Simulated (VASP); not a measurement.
# CuO (P4_2/mmc) in VASP: settings compared

Aim: see how the results for CuO move with the level of theory and the settings. Levels: r2SCAN+D3(BJ), LDA+U, PBE. Tasks: single point.

Everything below comes from runs of VASP 6.6.1. Logs are shortened: lines on timing, memory, paths and dates and some standing lists are left out, and cuts for length are marked.

## (1) The cell of the first run

Symmetry: P4_2/mmc, No. 131, tetragonal system. The conventional cell has a = 2.875 Å, b = 2.875 Å, c = 5.125 Å, α = 90.00°, β = 90.00°, γ = 90.00°. Within 2.6 Å of Cu (site symmetry mmm) lie 4 O at 1.93 Å. Within 2.6 Å of O (site symmetry -4m2) lie 4 Cu at 1.93 Å and 2 O at 2.56 Å.

## (2) Single point, r2SCAN+D3(BJ)

Contents of POSCAR:

```
CuO
1.0
    2.8753420373      0.0000000000      0.0000000000
    0.0000000000      2.8753420373      0.0000000000
    0.0000000000      0.0000000000      5.1248589980
Cu O
2 2
Direct
    0.0000000000      0.5000000000      0.0000000000
    0.5000000000      0.0000000000      0.5000000000
    0.0000000000      0.0000000000      0.2500000000
    0.0000000000      0.0000000000      0.7500000000
```

Contents of INCAR.step1:

```
PREC = Accurate
ENCUT = 900
ISMEAR = -1
SIGMA = 0.05
LREAL = False
LASPH = True
NELM = 120
NBANDS = 33
GGA = PE
ALGO = Normal
EDIFF = 1E-5
LWAVE = True
LCHARG = False
GGA_COMPAT = False
```

Contents of INCAR.step2:

```
PREC = Accurate
ENCUT = 900
EDIFF = 1E-6
ISMEAR = -1
SIGMA = 0.05
LREAL = False
LASPH = True
NELM = 120
ALGO = Normal
ISIF = 2
LWAVE = False
LCHARG = True
METAGGA = R2SCAN
LMIXTAU = True
IVDW = 12
VDW_S6 = 1.0
VDW_S8 = 0.78981345
VDW_A1 = 0.49484001
VDW_A2 = 5.73083694
LELF = True
LVHAR = True
NBANDS = 33
ISTART = 1
GGA_COMPAT = False
```

Contents of KPOINTS:

```
Automatic mesh
0
Gamma
  8 8 6
```

Potentials or basis: VASP PAW PBE potentials, release 64 (Cu_sv_GW, O).

Launch:

```bash
$ cat potpaw_PBE.64/Cu_sv_GW/POTCAR potpaw_PBE.64/O/POTCAR > POTCAR
$ cp INCAR.step1 INCAR
$ mpirun -np 1 vasp_std > vasp.out
$ cp INCAR.step2 INCAR
$ mpirun -np 1 vasp_std > vasp.out
```

OUTCAR:

```text
PREC = Accurate
   ENCUT = 900
   EDIFF = 1E-6
   ISMEAR = -1
   LREAL = False
   LASPH = True
   NELM = 120
   ISIF = 2
   METAGGA = R2SCAN
   IVDW = 12
   ISTART = 1
 IVDW          = 12

 ion  position               nearest neighbor table
   1  0.000  0.500  0.000-   3 1.93   4 1.93   3 1.93   4 1.93
   2  0.500  0.000  0.500-   3 1.93   4 1.93   3 1.93   4 1.93
   3  0.000  0.000  0.250-   1 1.93   2 1.93   1 1.93   2 1.93
   4  0.000  0.000  0.750-   1 1.93   2 1.93   1 1.93   2 1.93

  LATTYP: Found a simple tetragonal cell.
 ALAT       =     2.8753420373
 C/A-ratio  =     1.7823476065

  Lattice vectors:

 A1 = (   2.8753420373,   0.0000000000,   0.0000000000)
 A2 = (   0.0000000000,   2.8753420373,   0.0000000000)
 A3 = (   0.0000000000,   0.0000000000,   5.1248589980)

Analysis of symmetry for initial positions (statically):
=====================================================================
 Subroutine PRICEL returns:
 Original cell was already a primitive cell.

 Routine SETGRP: Setting up the symmetry group for a
 simple tetragonal supercell.

 Subroutine GETGRP returns: Found 16 space group operations
 (whereof  8 operations were pure point group operations)
 out of a pool of 16 trial point group operations.

The static configuration has the point symmetry D_2h.
 The point group associated with its full space group is D_4h.

Analysis of symmetry for dynamics (positions and initial velocities):
=====================================================================
 Subroutine PRICEL returns:
 Original cell was already a primitive cell.

 Routine SETGRP: Setting up the symmetry group for a
 simple tetragonal supercell.

 Subroutine GETGRP returns: Found 16 space group operations
 (whereof  8 operations were pure point group operations)
 out of a pool of 16 trial point group operations.

The dynamic configuration has the point symmetry D_2h.
 The point group associated with its full space group is D_4h.

 Subroutine INISYM returns: Found 16 space group operations
 (whereof  8 operations are pure point group operations),
 and found     1 'primitive' translations

----------------------------------------------------------------------------------------

                                     Primitive cell

  volume of cell :      42.3702

  direct lattice vectors                    reciprocal lattice vectors
     2.875342037  0.000000000  0.000000000     0.347784711  0.000000000  0.000000000
     0.000000000  2.875342037  0.000000000     0.000000000  0.347784711  0.000000000
     0.000000000  0.000000000  5.124858998     0.000000000  0.000000000  0.195127320

  length of vectors
     2.875342037  2.875342037  5.124858998     0.347784711  0.347784711  0.195127320

  position of ions in fractional coordinates (direct lattice)
     0.000000000  0.500000000  0.000000000
     0.500000000  0.000000000  0.500000000
     0.000000000  0.000000000  0.250000000
     0.000000000  0.000000000  0.750000000

  ion indices of the primitive-cell ions
   primitive index   ion index
                 1           1
                 2           2
                 3           3
                 4           4

----------------------------------------------------------------------------------------

 KPOINTS: Automatic mesh

Automatic generation of k-mesh.
 Grid dimensions read from file:
 generate k-points for:    8    8    6

 Generating k-lattice:

  Cartesian coordinates                     Fractional coordinates (reciprocal lattice)
     0.043473089  0.000000000  0.000000000     0.125000000  0.000000000  0.000000000
     0.000000000  0.043473089  0.000000000     0.000000000  0.125000000  0.000000000
     0.000000000  0.000000000  0.032521220     0.000000000  0.000000000  0.166666667

  Length of vectors
     0.043473089  0.043473089  0.032521220

  Shift w.r.t. Gamma in fractional coordinates (k-lattice)
     0.000000000  0.000000000  0.000000000

 Subroutine IBZKPT returns following result:
 ===========================================

 Found     60 irreducible k-points:

 Following reciprocal coordinates:
            Coordinates               Weight
  0.000000  0.000000  0.000000      1.000000
  0.125000  0.000000  0.000000      4.000000
  0.250000  0.000000  0.000000      4.000000
  0.375000  0.000000  0.000000      4.000000
  0.500000  0.000000  0.000000      2.000000
  0.125000  0.125000  0.000000      4.000000
[... 16 lines left out ...]
  0.375000  0.125000  0.166667     16.000000
  0.500000  0.125000  0.166667      8.000000
 [... further k-points ...]
   k-points           NKPTS =     60   k-points in BZ     NKDIM =     60   number of bands    NBANDS=     33
   number of dos      NEDOS =    301   number of ions     NIONS =      4
   total plane-waves  NPLWV =  39200
   dimension x,y,z NGX =    28 NGY =   28 NGZ =   50
   dimension x,y,z NGXF=    56 NGYF=   56 NGZF=  100
   ions per type =               2   2
   NGX,Y,Z   is equivalent  to a cutoff of  16.19, 16.19, 16.22 a.u.
   NGXF,Y,Z  is equivalent  to a cutoff of  32.38, 32.38, 32.44 a.u.
 SYSTEM =  unknown system
   PREC   = accura    normal or accurate (medium, high low for compatibility)
   ISTART =      1    job   : 0-new  1-cont  2-samecut
   ICHARG =      0    charge: 1-file 2-atom 10-const
   ISPIN  =      1    spin polarized calculation?
   LNONCOLLINEAR =      F non collinear calculations
   LSORBIT =      F    spin-orbit coupling
   LASPH  =      T    aspherical Exc in radial PAW
   ENCUT  =  900.0 eV  66.15 Ry    8.13 a.u.   7.03  7.03 12.54*2*pi/ulx,y,z
   NELM   =    120;   NELMIN=  2; NELMDL=  0     # of ELM steps
   EDIFF  = 0.1E-05   stopping-criterion for ELM
   LREAL  =      F    real-space projection
   EDIFFG = 0.1E-04   stopping-criterion for IOM
   NSW    =      0    number of steps for IOM
   IBRION =     -1    ionic relax: 0-MD 1-quasi-New 2-CG
   NFREE  =      0    steps in history (QN), initial steepest desc. (CG)
   ISIF   =      2    stress and relaxation
   ISYM   =      2    0-nonsym 1-usesym 2-fastsym
   POTIM  = 0.5000    time-step for ionic-motion
   TEBEG  =    0.0;   TEEND  =   0.0 temperature during run
   PSTRESS=    0.0 pullay stress
   NELECT =      50.0000    total number of electrons
   NUPDOWN=      -1.0000    fix difference up-down
   EMIN   =  10.00;   EMAX   =-10.00  energy-range for DOS
   EFERMI =   0.00;   METHOD = LEGACY
   ISMEAR =    -1;   SIGMA  =   0.05  broadening in eV -4-tet -1-fermi 0-gaus
   EFERMI_NEDOS =   21; number of points for ismear=-14 and -15
   IALGO  =     38    algorithm
   IMIX   =      4    mixing-type and parameters
     AMIX     =   0.40;   BMIX     =  1.00
     AMIX_MAG =   1.60;   BMIX_MAG =  1.00
  volume/ion in A,a.u.               =      10.59        71.48
  Fermi-wavevector in a.u.,A,eV,Ry     =   1.729994  3.269214 40.720579  2.992878
  Thomas-Fermi vector in A             =   2.804634
   LORBIT       =      0    0 simple, 1 ext, 2 COOP (PROOUT), +10 PAW based schemes
   METAGGA = R2SCAN    functional components
   LHFCALC =     F    Hartree Fock is set to
   AEXX    =    0.0000 exact exchange contribution
   IVDW    =    12    specifies the selected vdW correction
   LEPSILON=     F    determine dielectric tensor
   LRPA    =     F    only Hartree local field effects (RPA)
 non-spin polarized calculation
  energy-cutoff  :      900.00
  volume of cell :       42.37
 maximum number of plane-waves:      2632
   NGX = 15   NGY = 15   NGZ = 25

 number of electron      50.0000037 magnetization

 Free energy of the ion-electron system (eV)
  ---------------------------------------------------
  ext. energy  EPLUGINS =         0.00000000
  ---------------------------------------------------
  free energy    TOTEN  =       -36.74060238 eV

  energy without entropy =      -36.72491100  energy(sigma->0) =      -36.73275669

 E-fermi :   5.3161     XC(G=0): -12.6704

 val. band max:        5.3126558790   @ k =   0.1250   0.1250   0.3333
 cond. band min:       5.3333366210   @ k =   0.2500   0.1250   0.5000
 fundamental gap:      0.0206807420
 Fermi energy:         5.3161305463

 k-point     1 :       0.0000    0.0000    0.0000
  band No.  band energies     occupation
      1    -111.5171      2.00000
      2    -111.5167      2.00000
      3     -67.4548      2.00000
      4     -67.4548      2.00000
      5     -67.4274      2.00000
      6     -67.4205      2.00000
[... 25 lines left out ...]
     32      20.7345      0.00000
     33      21.0840      0.00000

 k-point     2 :       0.1250    0.0000    0.0000
  band No.  band energies     occupation
      1    -111.5169      2.00000
      2    -111.5166      2.00000
      3     -67.4570      2.00000
      4     -67.4547      2.00000
      5     -67.4269      2.00000
      6     -67.4206      2.00000
[... 25 lines left out ...]
     32      21.0347      0.00000
     33      21.2560      0.00000

 k-point     3 :       0.2500    0.0000    0.0000
  band No.  band energies     occupation
      1    -111.5167      2.00000
      2    -111.5164      2.00000
      3     -67.4624      2.00000
      4     -67.4544      2.00000
      5     -67.4257      2.00000
      6     -67.4208      2.00000
[... 25 lines left out ...]
     32      20.9499      0.00000
     33      21.3912      0.00000

 k-point     4 :       0.3750    0.0000    0.0000
  band No.  band energies     occupation
      1    -111.5163      2.00000
      2    -111.5162      2.00000
      3     -67.4677      2.00000
      4     -67.4541      2.00000
      5     -67.4242      2.00000
      6     -67.4214      2.00000
[... 673 lines left out ...]
     32      19.4131      0.00000
     33      21.1885      0.00000

 k-point    23 :       0.3750    0.1250    0.1667
  band No.  band energies     occupation
      1    -111.5162      2.00000
      2    -111.5161      2.00000
      3     -67.4676      2.00000
      4     -67.4563      2.00000
      5     -67.4237      2.00000
      6     -67.4215      2.00000
[... 25 lines left out ...]
     32      19.8295      0.00000
     33      20.4598      0.00000

 k-point    24 :       0.5000    0.1250    0.1667
  band No.  band energies     occupation
      1    -111.5161      2.00000
      2    -111.5160      2.00000
      3     -67.4698      2.00000
      4     -67.4562      2.00000
      5     -67.4227      2.00000
      6     -67.4219      2.00000
[... 25 lines left out ...]
     32      19.9703      0.00000
     33      19.9800      0.00000

 [... further k-points ...]

------------------------ aborting loop because EDIFF is reached ----------------------------------------

 Edisp (eV)   -0.51087

 E8    (eV) :    -0.1502

  FORCE on cell =-STRESS in cart. coord.  units (eV):
  Direction    XX          YY          ZZ          XY          YZ          ZX
  --------------------------------------------------------------------------------------
  -------------------------------------------------------------------------------------
  Total      -0.05464    -0.05464    -0.03564     0.00000     0.00000     0.00000
  in kB      -2.06602    -2.06602    -1.34750     0.00000     0.00000     0.00000
  external pressure =       -1.83 kB  Pullay stress =        0.00 kB

 VOLUME and BASIS-vectors are now :
 -----------------------------------------------------------------------------
  energy-cutoff  :      900.00
  volume of cell :       42.37
      direct lattice vectors                 reciprocal lattice vectors
     2.875342037  0.000000000  0.000000000     0.347784711  0.000000000  0.000000000
     0.000000000  2.875342037  0.000000000     0.000000000  0.347784711  0.000000000
     0.000000000  0.000000000  5.124858998     0.000000000  0.000000000  0.195127320

 POSITION                                       TOTAL-FORCE (eV/Angst)
 -----------------------------------------------------------------------------------
      0.00000      1.43767      0.00000        -0.000000      0.000000     -0.000000
      1.43767      0.00000      2.56243        -0.000000      0.000000     -0.000000
      0.00000      0.00000      1.28121        -0.000000      0.000000      0.000000
      0.00000      0.00000      3.84364         0.000000     -0.000000     -0.000000
 -----------------------------------------------------------------------------------
    total drift:                                0.000000      0.000000      0.000000

  FREE ENERGIE OF THE ION-ELECTRON SYSTEM (eV)
  ---------------------------------------------------
  free  energy   TOTEN  =       -37.2514770912 eV

  energy  without entropy=      -37.2357857099  energy(sigma->0) =      -37.24363140
```

Run time: 13 min. Hardware: 1 thread of Intel Xeon Platinum 8259CL at 2.50GHz (Skylake/Cascade Lake), shared host; peak memory 0.34 GiB.

What came out:

```yaml
Free_energy: -37.2515 eV
Pressure: -0.2 GPa
Band_gap_on_the_k_mesh: zero (bands 25 and 26 overlap by 1.17 eV)
Dispersion_energy_per_atom: -0.128 eV
```

Caveat: the PAW data sets were made with another functional, which shifts forces and pressure a little; semilocal functionals often make such compounds metallic where correlation or magnetic order opens a gap, which also shifts bond lengths.

(Part 1 of 2 ends here.)

The gap in the log of VASP goes by the Fermi energy; the results here count the filled bands.